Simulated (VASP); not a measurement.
# ZnSe in VASP: a series of runs

ZnSe is run at these levels: PBE+D3(BJ); tasks: single point.

All numbers are computed with VASP 6.6.1; they aren't measurements. Logs are shortened: lines on timing, memory, paths and dates and some standing lists are left out, and cuts for length are marked.

### Step 1. The cell of the first run

The cell holds a slab with vacuum, 2 atoms: a = 4.073 Å, b = 4.073 Å, c = 28.000 Å, α = 90.00°, β = 90.00°, γ = 120.00°.

### Step 2. Single point, PBE+D3(BJ)

The input, INCAR:

```
SYSTEM = ZnSe
ALGO = Normal ; DIPOL = 0.5 0.5 0.500
EDIFF = 1E-6 ; ENCUT = 400
GGA = PE ; GGA_COMPAT = .FALSE.
IDIPOL = 3 ; ISIF = 2
ISMEAR = 0 ; IVDW = 12
LASPH = .TRUE. ; LCHARG = .FALSE.
LDIPOL = .TRUE. ; LREAL = .FALSE.
LWAVE = .FALSE. ; NBANDS = 16
NELM = 120 ; NELMDL = -8
PREC = Accurate ; SIGMA = 0.02
```

The input, KPOINTS:

```
k-points
0
G
  9 9 1
  0 0 0
```

The input, POSCAR:

```
ZnSe
1.0
    4.0730000000      0.0000000000      0.0000000000
   -2.0365000000      3.5273214696      0.0000000000
    0.0000000000      0.0000000000     28.0000000000
Zn Se
1 1
Direct
    0.3333333333      0.6666666667      0.5153035714
    0.6666666667      0.3333333333      0.4846964286
```

Potentials or basis: VASP PAW PBE potentials, release 64 (Zn, Se).

The run is started by

```bash
$ cat potpaw_PBE.64/Zn/POTCAR potpaw_PBE.64/Se/POTCAR > POTCAR
$ mpirun -np 1 vasp_std > vasp.out
```

OUTCAR:

```text
SYSTEM = ZnSe
   EDIFF = 1E-6
   ENCUT = 400
   GGA = PE
   ISIF = 2
   ISMEAR = 0
   IVDW = 12
   LASPH = .TRUE.
   LREAL = .FALSE.
   NELM = 120
   NELMDL = -8
   PREC = Accurate
 IVDW          = 12

 ion  position               nearest neighbor table
   1  0.333  0.667  0.515-   2 2.50   2 2.50   2 2.50
   2  0.667  0.333  0.485-   1 2.50   1 2.50   1 2.50

  LATTYP: Found a hexagonal cell.
 ALAT       =     4.0730000000
 C/A-ratio  =     6.8745396514

  Lattice vectors:

 A1 = (   4.0730000000,   0.0000000000,   0.0000000000)
 A2 = (  -2.0365000000,   3.5273214696,   0.0000000000)
 A3 = (   0.0000000000,   0.0000000000,  28.0000000000)

Analysis of symmetry for initial positions (statically):
=====================================================================
 Subroutine PRICEL returns:
 Original cell was already a primitive cell.

 Routine SETGRP: Setting up the symmetry group for a
 hexagonal supercell.

 Subroutine GETGRP returns: Found  6 space group operations
 (whereof  6 operations were pure point group operations)
 out of a pool of 24 trial point group operations.

The static configuration has the point symmetry C_3v.

Analysis of symmetry for dynamics (positions and initial velocities):
=====================================================================
 Subroutine PRICEL returns:
 Original cell was already a primitive cell.

 Routine SETGRP: Setting up the symmetry group for a
 hexagonal supercell.

 Subroutine GETGRP returns: Found  6 space group operations
 (whereof  6 operations were pure point group operations)
 out of a pool of 24 trial point group operations.

The dynamic configuration has the point symmetry C_3v.

 Subroutine INISYM returns: Found  6 space group operations
 (whereof  6 operations are pure point group operations),
 and found     1 'primitive' translations

----------------------------------------------------------------------------------------

                                     Primitive cell

  volume of cell :     402.2698

  direct lattice vectors                    reciprocal lattice vectors
     4.073000000  0.000000000  0.000000000     0.245519273  0.141750619  0.000000000
    -2.036500000  3.527321470  0.000000000     0.000000000  0.283501237  0.000000000
     0.000000000  0.000000000 28.000000000     0.000000000  0.000000000  0.035714286

  length of vectors
     4.073000000  4.073000000 28.000000000     0.283501237  0.283501237  0.035714286

  position of ions in fractional coordinates (direct lattice)
     0.333333333  0.666666667  0.515303571
     0.666666667  0.333333333  0.484696429

  ion indices of the primitive-cell ions
   primitive index   ion index
                 1           1
                 2           2

----------------------------------------------------------------------------------------

 KPOINTS: k-points

Automatic generation of k-mesh.
 Grid dimensions read from file:
 generate k-points for:    9    9    1

 Generating k-lattice:

  Cartesian coordinates                     Fractional coordinates (reciprocal lattice)
     0.027279919  0.015750069  0.000000000     0.111111111  0.000000000  0.000000000
     0.000000000  0.031500137  0.000000000     0.000000000  0.111111111  0.000000000
     0.000000000  0.000000000  0.035714286     0.000000000  0.000000000  1.000000000

  Length of vectors
     0.031500137  0.031500137  0.035714286

  Shift w.r.t. Gamma in fractional coordinates (k-lattice)
     0.000000000  0.000000000  0.000000000

 Subroutine IBZKPT returns following result:
 ===========================================

 Found     12 irreducible k-points:

 Following reciprocal coordinates:
            Coordinates               Weight
  0.000000  0.000000  0.000000      1.000000
  0.111111 -0.000000  0.000000      6.000000
  0.222222 -0.000000  0.000000      6.000000
  0.333333 -0.000000  0.000000      6.000000
  0.444444 -0.000000  0.000000      6.000000
  0.111111  0.111111  0.000000      6.000000
  0.222222  0.111111  0.000000     12.000000
  0.333333  0.111111  0.000000     12.000000
  0.444444  0.111111  0.000000      6.000000
  0.222222  0.222222  0.000000      6.000000
  0.333333  0.222222  0.000000     12.000000
  0.333333  0.333333  0.000000      2.000000
   k-points           NKPTS =     12   k-points in BZ     NKDIM =     12   number of bands    NBANDS=     16
   number of dos      NEDOS =    301   number of ions     NIONS =      2
   total plane-waves  NPLWV = 150528
   dimension x,y,z NGX =    28 NGY =   28 NGZ =  192
   dimension x,y,z NGXF=    56 NGYF=   56 NGZF=  384
   ions per type =               1   1
   NGX,Y,Z   is equivalent  to a cutoff of  11.43, 11.43, 11.40 a.u.
   NGXF,Y,Z  is equivalent  to a cutoff of  22.86, 22.86, 22.80 a.u.
 SYSTEM =  ZnSe
   PREC   = accura    normal or accurate (medium, high low for compatibility)
   ISTART =      0    job   : 0-new  1-cont  2-samecut
   ICHARG =      2    charge: 1-file 2-atom 10-const
   ISPIN  =      1    spin polarized calculation?
   LNONCOLLINEAR =      F non collinear calculations
   LSORBIT =      F    spin-orbit coupling
   LASPH  =      T    aspherical Exc in radial PAW
   ENCUT  =  400.0 eV  29.40 Ry    5.42 a.u.   6.64  6.64 45.66*2*pi/ulx,y,z
   NELM   =    120;   NELMIN=  2; NELMDL= -8     # of ELM steps
   EDIFF  = 0.1E-05   stopping-criterion for ELM
   LREAL  =      F    real-space projection
   EDIFFG = 0.1E-04   stopping-criterion for IOM
   NSW    =      0    number of steps for IOM
   IBRION =     -1    ionic relax: 0-MD 1-quasi-New 2-CG
   NFREE  =      0    steps in history (QN), initial steepest desc. (CG)
   ISIF   =      2    stress and relaxation
   ISYM   =      2    0-nonsym 1-usesym 2-fastsym
   POTIM  = 0.5000    time-step for ionic-motion
   TEBEG  =    0.0;   TEEND  =   0.0 temperature during run
   PSTRESS=    0.0 pullay stress
   NELECT =      18.0000    total number of electrons
   NUPDOWN=      -1.0000    fix difference up-down
   EMIN   =  10.00;   EMAX   =-10.00  energy-range for DOS
   EFERMI =   0.00;   METHOD = LEGACY
   ISMEAR =     0;   SIGMA  =   0.02  broadening in eV -4-tet -1-fermi 0-gaus
   EFERMI_NEDOS =   21; number of points for ismear=-14 and -15
   IALGO  =     38    algorithm
   IMIX   =      4    mixing-type and parameters
     AMIX     =   0.40;   BMIX     =  1.00
     AMIX_MAG =   1.60;   BMIX_MAG =  1.00
  volume/ion in A,a.u.               =     201.13      1357.33
  Fermi-wavevector in a.u.,A,eV,Ry     =   0.581201  1.098311  4.595978  0.337795
  Thomas-Fermi vector in A             =   1.625613
   LORBIT       =      0    0 simple, 1 ext, 2 COOP (PROOUT), +10 PAW based schemes
   GGA     = PE    functional components
   LHFCALC =     F    Hartree Fock is set to
   AEXX    =    0.0000 exact exchange contribution
   IVDW    =    12    specifies the selected vdW correction
   LEPSILON=     F    determine dielectric tensor
   LRPA    =     F    only Hartree local field effects (RPA)
 non-spin polarized calculation
 Gauss-broadening in eV      SIGMA  =   0.02
  energy-cutoff  :      400.00
  volume of cell :      402.27
 maximum number of plane-waves:      7365
 NGX is ok and might be reduce to    28
   NGX = 13   NGY = 13   NGZ = 91

 dipolmoment           0.000000      0.000000      0.000006 electrons x Angstroem

 number of electron      18.0000001 magnetization

 dipolmoment           0.000000      0.000000     -0.135185 electrons x Angstroem

 Free energy of the ion-electron system (eV)
  ---------------------------------------------------
  ext. energy  EPLUGINS =         0.00000000
  ---------------------------------------------------
  free energy    TOTEN  =        -5.26369596 eV

  energy without entropy =       -5.26369596  energy(sigma->0) =       -5.26369596

 E-fermi :  -4.2939     XC(G=0):  -1.5437

 val. band max:       -4.4383449734   @ k =   0.0000   0.0000   0.0000
 cond. band min:      -2.7491273605   @ k =   0.0000   0.0000   0.0000
 fundamental gap:      1.6892176130
 Fermi energy:        -4.2938896088

 k-point     1 :       0.0000    0.0000    0.0000
  band No.  band energies     occupation
      1     -16.5060      2.00000
      2     -10.6687      2.00000
      3     -10.6687      2.00000
      4     -10.5448      2.00000
      5     -10.4576      2.00000
      6     -10.4576      2.00000
[... 8 lines left out ...]
     15       1.4848      0.00000
     16       2.0347      0.00000

 k-point     2 :       0.1111   -0.0000    0.0000
  band No.  band energies     occupation
      1     -16.4525      2.00000
      2     -10.6658      2.00000
      3     -10.6586      2.00000
      4     -10.5321      2.00000
      5     -10.4619      2.00000
      6     -10.4540      2.00000
[... 8 lines left out ...]
     15       1.6111      0.00000
     16       1.8480      0.00000

 k-point     3 :       0.2222   -0.0000    0.0000
  band No.  band energies     occupation
      1     -16.3110      2.00000
      2     -10.6486      2.00000
      3     -10.6356      2.00000
      4     -10.5011      2.00000
      5     -10.4664      2.00000
      6     -10.4411      2.00000
[... 8 lines left out ...]
     15       1.9119      0.00000
     16       2.2477      0.00000

 k-point     4 :       0.3333   -0.0000    0.0000
  band No.  band energies     occupation
      1     -16.1384      2.00000
      2     -10.6186      2.00000
      3     -10.6153      2.00000
      4     -10.4871      2.00000
      5     -10.4182      2.00000
      6     -10.4160      2.00000
[... 8 lines left out ...]
     15       2.5600      0.00000
     16       2.9338      0.00000
[... 96 lines left out ...]
 k-point    10 :       0.2222    0.2222    0.0000
  band No.  band energies     occupation
      1     -16.0602      2.00000
      2     -10.6226      2.00000
      3     -10.5785      2.00000
      4     -10.4869      2.00000
      5     -10.4340      2.00000
      6     -10.3501      2.00000
[... 8 lines left out ...]
     15       2.5491      0.00000
     16       3.0464      0.00000

 k-point    11 :       0.3333    0.2222    0.0000
  band No.  band energies     occupation
      1     -15.9670      2.00000
      2     -10.6217      2.00000
      3     -10.5536      2.00000
      4     -10.4864      2.00000
      5     -10.4182      2.00000
      6     -10.2613      2.00000
[... 8 lines left out ...]
     15       3.2861      0.00000
     16       3.5660      0.00000

 k-point    12 :       0.3333    0.3333    0.0000
  band No.  band energies     occupation
      1     -15.9348      2.00000
      2     -10.6243      2.00000
      3     -10.5342      2.00000
      4     -10.4898      2.00000
      5     -10.4202      2.00000
      6     -10.2211      2.00000
[... 8 lines left out ...]
     15       3.7006      0.00000
     16       3.9913      0.00000

------------------------ aborting loop because EDIFF is reached ----------------------------------------

 vacuum level on the upper side and lower side of the slab       (xc-potential included)        -0.840         0.828

 Edisp (eV)   -0.26674

 E8    (eV) :    -0.1195

  FORCE on cell =-STRESS in cart. coord.  units (eV):
  Direction    XX          YY          ZZ          XY          YZ          ZX
  --------------------------------------------------------------------------------------
  -------------------------------------------------------------------------------------
  Total      -1.77431    -1.77431    -1.13415    -0.00000    -0.00000     0.00000
  in kB      -7.06680    -7.06680    -4.51716    -0.00000    -0.00000     0.00000
  external pressure =       -6.22 kB  Pullay stress =        0.00 kB

 VOLUME and BASIS-vectors are now :
 -----------------------------------------------------------------------------
  energy-cutoff  :      400.00
  volume of cell :      402.27
      direct lattice vectors                 reciprocal lattice vectors
     4.073000000  0.000000000  0.000000000     0.245519273  0.141750619  0.000000000
    -2.036500000  3.527321470  0.000000000     0.000000000  0.283501237  0.000000000
     0.000000000  0.000000000 28.000000000     0.000000000  0.000000000  0.035714286

 POSITION                                       TOTAL-FORCE (eV/Angst)
 -----------------------------------------------------------------------------------
     -0.00000      2.35155     14.42850        -0.000000     -0.000000     -1.247978
      2.03650      1.17577     13.57150         0.000000      0.000000      1.247978
 -----------------------------------------------------------------------------------
    total drift:                               -0.000008      0.000004      0.000679

  FREE ENERGIE OF THE ION-ELECTRON SYSTEM (eV)
  ---------------------------------------------------
  free  energy   TOTEN  =        -5.5304385904 eV

  energy  without entropy=       -5.5304385904  energy(sigma->0) =       -5.53043859

 vacuum level on the upper side and lower side of the slab        -0.119         1.588
```

Wall time 89 s (1 thread of Intel Xeon 8481C, shared host); peak memory 0.41 GiB.

What came out:

- Free energy: -5.5304 eV
- Largest force: 1.248 eV/Å
- Band gap on the k mesh: 1.69 eV
- Dispersion energy per atom: -0.133 eV

Forces on the atoms (eV/Å):
```
Zn   0.000  0.000 -1.248
Se   0.000  0.000  1.248
```

### Step 3. Single point, PBE+D3(BJ)

This run uses another cell than the first one.

The input, INCAR:

```
SYSTEM = ZnSe
PREC = Accurate ; ENCUT = 400
EDIFF = 1E-6 ; ISMEAR = 0
SIGMA = 0.02 ; LREAL = .False.
LASPH = .True. ; NELM = 120
ALGO = Normal ; ISIF = 2
LWAVE = .False. ; LCHARG = .False.
LDIPOL = .True. ; IDIPOL = 3
DIPOL = 0.5 0.5 0.500 ; GGA = PE
IVDW = 12 ; NBANDS = 16
GGA_COMPAT = .False. ; NELMDL = -8
```

The input, KPOINTS:

```
regular mesh
0
Gamma
  9 9 1
  0 0 0
```

The input, POSCAR:

```
ZnSe
1.0
    4.1380000000      0.0000000000      0.0000000000
   -2.0690000000      3.5836131208      0.0000000000
    0.0000000000      0.0000000000     28.0000000000
Zn Se
1 1
Direct
    0.3333333333      0.6666666667      0.5101964286
    0.6666666667      0.3333333333      0.4898035714
```

Potentials or basis: VASP PAW PBE potentials, release 64 (Zn, Se).

The run is started by

```bash
$ cat potpaw_PBE.64/Zn/POTCAR potpaw_PBE.64/Se/POTCAR > POTCAR
$ mpirun -np 1 vasp_std > vasp.out
```

Run time: 91 s. Hardware: 1 thread of Intel Xeon 8481C, shared host; peak memory 0.4 GiB.

It converged, with:

| Quantity | Value |
| --- | --- |
| Free energy | -5.7216 eV |
| Largest force | 0.513 eV/Å |
| Band gap on the k mesh | 1.76 eV |
| Dispersion energy per atom | -0.129 eV |

Forces on the atoms (eV/Å):
```
Zn   0.000  0.000 -0.513
Se   0.000  0.000  0.513
```

Levels at points of the mesh, in eV from the valence-band top:
| k point | band 6 | band 7 | band 8 | band 9 | band 10 | band 11 | band 12 | band 13 |
| --- | --- | --- | --- | --- | --- | --- | --- | --- |
| (0.00, 0.00, 0.00) | -5.83 | -1.69 | 0.00 | 0.00 | 1.76 | 4.29 | 5.28 | 5.81 |
